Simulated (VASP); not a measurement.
Crystal: CaO.

```
CELL_PARAMETERS angstrom
0.00000 2.40356 2.40356
2.40356 0.00000 2.40356
2.40356 2.40356 0.00000
ATOMIC_POSITIONS crystal
Ca 0.00000 0.00000 0.00000
O 0.50000 0.50000 0.50000
```

Base run:

```yaml
Program: VASP 6.6.1
Functional: revPBE
Potentials_or_basis: VASP PAW PBE potentials, release 64 (Ca_sv, O)
Cutoff: 600 eV
k_mesh: 8 × 8 × 8
Occupations: gaussian, width 0.1 eV
Spin: no spin polarisation
```

Its results: band gap on the k mesh 3.72 eV (least direct gap 4.09 eV); pressure 4.9 GPa.

Q: The run is repeated on the same cell with these changes: functional from revPBE to PBE. What comes out?

A: Band gap on the k mesh 3.64 eV (least direct gap 4.01 eV); pressure 2.1 GPa.

PBE binds more tightly than revPBE, so the same cell stands under less pressure.

Caveats: the cell stands under pressure (at least some runs); the PAW data sets were made with another functional, which shifts forces and pressure a little (at least some runs).

A k mesh can miss the band edges.

Wall times with 2 atoms in the input: PBE single point, 15 s; revPBE single point, 16 s. They ran on one MPI rank of Intel Xeon Platinum 8259CL (Skylake/Cascade Lake). Launch command: `mpirun -np 1 vasp_std > vasp.out`. Each time covers all that its run computed. The hosts were shared with other jobs.
